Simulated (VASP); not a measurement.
# CaSiN (P4/mmm) in VASP: further runs

CaSiN is run at these levels: PBE; tasks: single point.

All numbers are computed with VASP 6.6.1; they aren't measurements. Logs are shortened: lines on timing, memory, paths and dates and some standing lists are left out, and cuts for length are marked.

## (1) The cell of the first run

It takes space group P4/mmm (No. 123, tetragonal). The conventional cell has a = 3.217 Å, b = 3.217 Å, c = 4.423 Å, α = 90.00°, β = 90.00°, γ = 90.00°. Within 2.9 Å of Ca (site symmetry 4/mmm) lie 2 Si at 2.21 Å and 4 N at 2.27 Å. Si (site symmetry 4/mmm) has 2 Ca at 2.21 Å within 2.9 Å. N (site symmetry 4/mmm) has 4 Ca at 2.27 Å within 3.0 Å.

The cell was generated, and may not be a known phase.

## (2) Single point, PBE, collinear spin, ferromagnetic start

The input, INCAR:

```
PREC = Accurate
ENCUT = 600
EDIFF = 1E-6
ISMEAR = 0
SIGMA = 0.1
LREAL = False
LASPH = True
NELM = 200
ALGO = Normal
ISIF = 2
LWAVE = False
LCHARG = False
ISPIN = 2
MAGMOM = 0 0 1
LORBIT = 11
GGA = PE
NBANDS = 20
GGA_COMPAT = False
```

The input, KPOINTS:

```
regular mesh
0
Gamma
  6 6 4
```

The input, POSCAR:

```
CaSiN
1.0
    3.2171696300      0.0000000000      0.0000000000
    0.0000000000      3.2171696300      0.0000000000
    0.0000000000      0.0000000000      4.4228480000
Ca Si N
1 1 1
Direct
    0.0000000000      0.0000000000      0.0000000000
    0.0000000000      0.0000000000      0.5000000000
    0.5000000000      0.5000000000      0.0000000000
```

Potentials or basis: VASP PAW PBE potentials, release 64 (Ca_sv, Si, N).

Started as:

```console
cat potpaw_PBE.64/Ca_sv/POTCAR potpaw_PBE.64/Si/POTCAR potpaw_PBE.64/N/POTCAR > POTCAR
mpirun -np 1 vasp_std > vasp.out
```

OUTCAR:

```text
PREC = Accurate
   ENCUT = 600
   EDIFF = 1E-6
   ISMEAR = 0
   LREAL = False
   LASPH = True
   NELM = 200
   ISIF = 2
   ISPIN = 2
   LORBIT = 11
   GGA = PE

 ion  position               nearest neighbor table
   1  0.000  0.000  0.000-   2 2.21   2 2.21   3 2.27   3 2.27   3 2.27   3 2.27
   2  0.000  0.000  0.500-   1 2.21   1 2.21
   3  0.500  0.500  0.000-   1 2.27   1 2.27   1 2.27   1 2.27

  LATTYP: Found a simple tetragonal cell.
 ALAT       =     3.2171696300
 C/A-ratio  =     1.3747636925

  Lattice vectors:

 A1 = (   3.2171696300,   0.0000000000,   0.0000000000)
 A2 = (   0.0000000000,   3.2171696300,   0.0000000000)
 A3 = (   0.0000000000,   0.0000000000,   4.4228480000)

Analysis of symmetry for initial positions (statically):
=====================================================================
 Subroutine PRICEL returns:
 Original cell was already a primitive cell.

 Routine SETGRP: Setting up the symmetry group for a
 simple tetragonal supercell.

 Subroutine GETGRP returns: Found 16 space group operations
 (whereof 16 operations were pure point group operations)
 out of a pool of 16 trial point group operations.

The static configuration has the point symmetry D_4h.

Analysis of symmetry for dynamics (positions and initial velocities):
=====================================================================
 Subroutine PRICEL returns:
 Original cell was already a primitive cell.

 Routine SETGRP: Setting up the symmetry group for a
 simple tetragonal supercell.

 Subroutine GETGRP returns: Found 16 space group operations
 (whereof 16 operations were pure point group operations)
 out of a pool of 16 trial point group operations.

The dynamic configuration has the point symmetry D_4h.

Analysis of structural, dynamic, and magnetic symmetry:
=====================================================================
 Subroutine PRICEL returns:
 Original cell was already a primitive cell.

 Routine SETGRP: Setting up the symmetry group for a
 simple tetragonal supercell.

 Subroutine GETGRP returns: Found 16 space group operations
 (whereof 16 operations were pure point group operations)
 out of a pool of 16 trial point group operations.

The overall configuration has the point symmetry D_4h.

 Subroutine INISYM returns: Found 16 space group operations
 (whereof 16 operations are pure point group operations),
 and found     1 'primitive' translations

----------------------------------------------------------------------------------------

                                     Primitive cell

  volume of cell :      45.7773

  direct lattice vectors                    reciprocal lattice vectors
     3.217169630  0.000000000  0.000000000     0.310832227  0.000000000  0.000000000
     0.000000000  3.217169630  0.000000000     0.000000000  0.310832227  0.000000000
     0.000000000  0.000000000  4.422848000     0.000000000  0.000000000  0.226098659

  length of vectors
     3.217169630  3.217169630  4.422848000     0.310832227  0.310832227  0.226098659

  position of ions in fractional coordinates (direct lattice)
     0.000000000  0.000000000  0.000000000
     0.000000000  0.000000000  0.500000000
     0.500000000  0.500000000  0.000000000

  ion indices of the primitive-cell ions
   primitive index   ion index
                 1           1
                 2           2
                 3           3

----------------------------------------------------------------------------------------

 KPOINTS: regular mesh

Automatic generation of k-mesh.
 Grid dimensions read from file:
 generate k-points for:    6    6    4

 Generating k-lattice:

  Cartesian coordinates                     Fractional coordinates (reciprocal lattice)
     0.051805371  0.000000000  0.000000000     0.166666667  0.000000000  0.000000000
     0.000000000  0.051805371  0.000000000     0.000000000  0.166666667  0.000000000
     0.000000000  0.000000000  0.056524665     0.000000000  0.000000000  0.250000000

  Length of vectors
     0.051805371  0.051805371  0.056524665

  Shift w.r.t. Gamma in fractional coordinates (k-lattice)
     0.000000000  0.000000000  0.000000000

 Subroutine IBZKPT returns following result:
 ===========================================

 Found     30 irreducible k-points:

 Following reciprocal coordinates:
            Coordinates               Weight
  0.000000  0.000000  0.000000      1.000000
  0.166667  0.000000  0.000000      4.000000
  0.333333  0.000000  0.000000      4.000000
  0.500000  0.000000  0.000000      2.000000
  0.166667  0.166667  0.000000      4.000000
  0.333333  0.166667  0.000000      8.000000
[... 16 lines left out ...]
  0.333333  0.000000  0.500000      4.000000
  0.500000  0.000000  0.500000      2.000000
 [... further k-points ...]
   k-points           NKPTS =     30   k-points in BZ     NKDIM =     30   number of bands    NBANDS=     20
   number of dos      NEDOS =    301   number of ions     NIONS =      3
   total plane-waves  NPLWV =  28224
   dimension x,y,z NGX =    28 NGY =   28 NGZ =   36
   dimension x,y,z NGXF=    56 NGYF=   56 NGZF=   72
   ions per type =               1   1   1
   NGX,Y,Z   is equivalent  to a cutoff of  14.47, 14.47, 13.53 a.u.
   NGXF,Y,Z  is equivalent  to a cutoff of  28.94, 28.94, 27.06 a.u.
 SYSTEM =  unknown system
   PREC   = accura    normal or accurate (medium, high low for compatibility)
   ISTART =      0    job   : 0-new  1-cont  2-samecut
   ICHARG =      2    charge: 1-file 2-atom 10-const
   ISPIN  =      2    spin polarized calculation?
   LNONCOLLINEAR =      F non collinear calculations
   LSORBIT =      F    spin-orbit coupling
   LASPH  =      T    aspherical Exc in radial PAW
   ENCUT  =  600.0 eV  44.10 Ry    6.64 a.u.   6.43  6.43  8.83*2*pi/ulx,y,z
   NELM   =    200;   NELMIN=  2; NELMDL= -5     # of ELM steps
   EDIFF  = 0.1E-05   stopping-criterion for ELM
   LREAL  =      F    real-space projection
   EDIFFG = 0.1E-04   stopping-criterion for IOM
   NSW    =      0    number of steps for IOM
   IBRION =     -1    ionic relax: 0-MD 1-quasi-New 2-CG
   NFREE  =      0    steps in history (QN), initial steepest desc. (CG)
   ISIF   =      2    stress and relaxation
   ISYM   =      2    0-nonsym 1-usesym 2-fastsym
   POTIM  = 0.5000    time-step for ionic-motion
   TEBEG  =    0.0;   TEEND  =   0.0 temperature during run
   PSTRESS=    0.0 pullay stress
   NELECT =      19.0000    total number of electrons
   NUPDOWN=      -1.0000    fix difference up-down
   EMIN   =  10.00;   EMAX   =-10.00  energy-range for DOS
   EFERMI =   0.00;   METHOD = LEGACY
   ISMEAR =     0;   SIGMA  =   0.10  broadening in eV -4-tet -1-fermi 0-gaus
   EFERMI_NEDOS =   21; number of points for ismear=-14 and -15
   IALGO  =     38    algorithm
   IMIX   =      4    mixing-type and parameters
     AMIX     =   0.40;   BMIX     =  1.00
     AMIX_MAG =   1.60;   BMIX_MAG =  1.00
  volume/ion in A,a.u.               =      15.26       102.97
  Fermi-wavevector in a.u.,A,eV,Ry     =   1.221170  2.307676 20.289765  1.491256
  Thomas-Fermi vector in A             =   2.356362
   LORBIT       =     11    0 simple, 1 ext, 2 COOP (PROOUT), +10 PAW based schemes
   GGA     = PE    functional components
   LHFCALC =     F    Hartree Fock is set to
   AEXX    =    0.0000 exact exchange contribution
   IVDW    =     0    specifies the selected vdW correction
   LEPSILON=     F    determine dielectric tensor
   LRPA    =     F    only Hartree local field effects (RPA)
 spin polarized calculation
 Gauss-broadening in eV      SIGMA  =   0.10
  energy-cutoff  :      600.00
  volume of cell :       45.78
 maximum number of plane-waves:      1562
 NGX is ok and might be reduce to    28

 number of electron      19.0000002 magnetization      -0.0067939

 number of electron      19.0000002 magnetization       0.0000044

 Free energy of the ion-electron system (eV)
  ---------------------------------------------------
  ext. energy  EPLUGINS =         0.00000000
  ---------------------------------------------------
  free energy    TOTEN  =       -10.13965931 eV

  energy without entropy =      -10.13123239  energy(sigma->0) =      -10.13544585

 E-fermi :   4.7859     XC(G=0): -10.4765

 val. band max:        4.7662668074   @ k =   0.0000   0.0000   0.5000
 cond. band min:       4.8041396445   @ k =   0.3333   0.3333   0.2500
 fundamental gap:      0.0378728371
 Fermi energy:         4.7859435978

 spin component 1

 k-point     1 :       0.0000    0.0000    0.0000
  band No.  band energies     occupation
      1     -33.3495      1.00000
      2     -15.5620      1.00000
      3     -14.0463      1.00000
      4     -14.0463      1.00000
      5      -7.8478      1.00000
      6      -3.6144      1.00000
[... 12 lines left out ...]
     19      14.8657      0.00000
[... 513 lines left out ...]
      4     -13.9271      1.00000
      5      -6.1791      1.00000
      6      -0.8697      1.00000
[... 12 lines left out ...]
     19      16.3657      0.00000
     20      17.0074      0.00000

 [... further k-points ...]

 spin component 2

 k-point     1 :       0.0000    0.0000    0.0000
  band No.  band energies     occupation
      1     -33.3495      1.00000
      2     -15.5619      1.00000
      3     -14.0463      1.00000
      4     -14.0463      1.00000
      5      -7.8479      1.00000
      6      -3.6144      1.00000
[... 12 lines left out ...]
     19      14.8654      0.00000
[... 513 lines left out ...]
      4     -13.9271      1.00000
      5      -6.1792      1.00000
      6      -0.8697      1.00000
[... 12 lines left out ...]
     19      16.3657      0.00000
     20      17.0074      0.00000

 [... further k-points ...]

------------------------ aborting loop because EDIFF is reached ----------------------------------------

  FORCE on cell =-STRESS in cart. coord.  units (eV):
  Direction    XX          YY          ZZ          XY          YZ          ZX
  --------------------------------------------------------------------------------------
  -------------------------------------------------------------------------------------
  Total        1.2059932      1.2059932     20.8820099      0.0000000      0.0000000      0.0000000
  in kB       42.2090441     42.2090441    730.8579003      0.0000000      0.0000000      0.0000000
  external PRESSURE =     271.7586629 kB  Pullay stress =       0.0000000 kB

 VOLUME and BASIS-vectors are now :
 -----------------------------------------------------------------------------
  energy-cutoff  :      600.00
  volume of cell :       45.78
      direct lattice vectors                 reciprocal lattice vectors
     3.217169630  0.000000000  0.000000000     0.310832227  0.000000000  0.000000000
     0.000000000  3.217169630  0.000000000     0.000000000  0.310832227  0.000000000
     0.000000000  0.000000000  4.422848000     0.000000000  0.000000000  0.226098659

 POSITION                                       TOTAL-FORCE (eV/Angst)
 -----------------------------------------------------------------------------------
      0.00000      0.00000      0.00000         0.000000      0.000000      0.000000
      0.00000      0.00000      2.21142         0.000000      0.000000      0.000000
      1.60858      1.60858      0.00000         0.000000      0.000000      0.000000
 -----------------------------------------------------------------------------------
    total drift:                               -0.000000      0.000000     -0.000000

  FREE ENERGIE OF THE ION-ELECTRON SYSTEM (eV)
  ---------------------------------------------------
  free  energy   TOTEN  =       -10.1396593076 eV

  energy  without entropy=      -10.1312323897  energy(sigma->0) =      -10.13544585

 total charge

# of ion       s       p       d       tot
------------------------------------------
    1        2.105   5.892   0.731   8.729
    2        0.976   0.648   0.000   1.624
    3        1.302   2.239   0.000   3.541
--------------------------------------------------
tot          4.384   8.779   0.731  13.894

 magnetization (x)

# of ion       s       p       d       tot
------------------------------------------
    1        0.000   0.000   0.000   0.000
    2        0.000   0.000   0.000   0.000
    3       -0.000  -0.000   0.000  -0.000
--------------------------------------------------
tot         -0.000  -0.000   0.000  -0.000
```

Run time: 31 s. Hardware: 1 thread of Intel Xeon 8481C, shared host; peak memory 0.23 GiB.

What came out:

```yaml
Free_energy: -10.1397 eV
Pressure: 27.2 GPa
Net_moment: 0.00 μB per cell
Valence_electrons_inside_the_program's_atomic_spheres: Ca 8.73; Si 1.62; N 3.54
```

Caveat: the stress differs along the axes, from 4 to 73 GPa.

## (3) Single point, PBE

The input, INCAR:

```
SYSTEM = CaSiN
PREC     = Accurate       ! precision mode
ENCUT    = 600            ! plane-wave cutoff, eV
EDIFF    = 1E-6           ! SCF threshold, eV
ISMEAR   = 0              ! smearing method
SIGMA    = 0.1            ! smearing width, eV
LREAL    = .FALSE.        ! projectors in reciprocal space
LASPH    = .TRUE.         ! aspherical terms in the spheres
NELM     = 120            ! most SCF steps
ALGO     = Normal         ! electronic algorithm
ISIF     = 2              ! what is computed and relaxed
LWAVE    = .FALSE.        ! write WAVECAR
LCHARG   = .FALSE.        ! write CHGCAR
GGA      = PE             ! functional
NBANDS   = 16             ! bands
GGA_COMPAT= .FALSE.
```

The input, KPOINTS:

```
Automatic mesh
0
G
  6 6 4
  0 0 0
```

POSCAR is that of step 2.

Potentials or basis: VASP PAW PBE potentials, release 64 (Ca_sv, Si, N).

Started as:

```console
cat potpaw_PBE.64/Ca_sv/POTCAR potpaw_PBE.64/Si/POTCAR potpaw_PBE.64/N/POTCAR > POTCAR
mpirun -np 1 vasp_std > vasp.out
```

Wall time 15 s (1 thread of Intel Xeon 8481C, shared host); peak memory 0.19 GiB.

Results (log left out):

```yaml
Free_energy: -10.1397 eV
Pressure: 27.2 GPa
Band_gap_on_the_k_mesh: zero (an odd number of electrons rules out a gap without spin polarisation)
```

Stress tensor (GPa, compression positive):
```
 4.24  0.00  0.00
 0.00  4.24  0.00
 0.00  0.00 73.15
```

Levels at points of the mesh, in eV from the Fermi level:
| k point | band 5 | band 6 | band 7 | band 8 | band 9 | band 10 | band 11 | band 12 | band 13 | band 14 |
| --- | --- | --- | --- | --- | --- | --- | --- | --- | --- | --- |
| (0.00, 0.00, 0.00) | -12.63 | -8.40 | -1.86 | 0.27 | 0.27 | 3.01 | 3.70 | 3.95 | 3.95 | 5.20 |
| (0.50, 0.00, 0.00) | -11.02 | -7.33 | -2.33 | -2.31 | -1.96 | -1.32 | 2.75 | 4.67 | 5.33 | 5.81 |
| (0.50, 0.50, 0.00) | -12.13 | -5.59 | -2.09 | -2.09 | -0.47 | 0.82 | 0.82 | 2.56 | 2.56 | 4.30 |
| (0.00, 0.00, 0.50) | -12.43 | -7.76 | -1.60 | -0.02 | 0.41 | 0.41 | 2.11 | 2.11 | 3.64 | 6.63 |
| (0.50, 0.00, 0.50) | -10.97 | -5.66 | -4.59 | -2.88 | -1.28 | -0.58 | 1.51 | 3.00 | 6.68 | 7.74 |
| (0.50, 0.50, 0.50) | -12.09 | -3.63 | -2.27 | -2.27 | -1.21 | -0.61 | -0.61 | -0.22 | 6.70 | 7.71 |

Caveat: the stress differs along the axes, from 4 to 73 GPa; an odd number of electrons without spin polarisation forces a metal; a magnetic or distorted state may lie lower.

The gap in the log of VASP goes by the Fermi energy; the results here count the filled bands.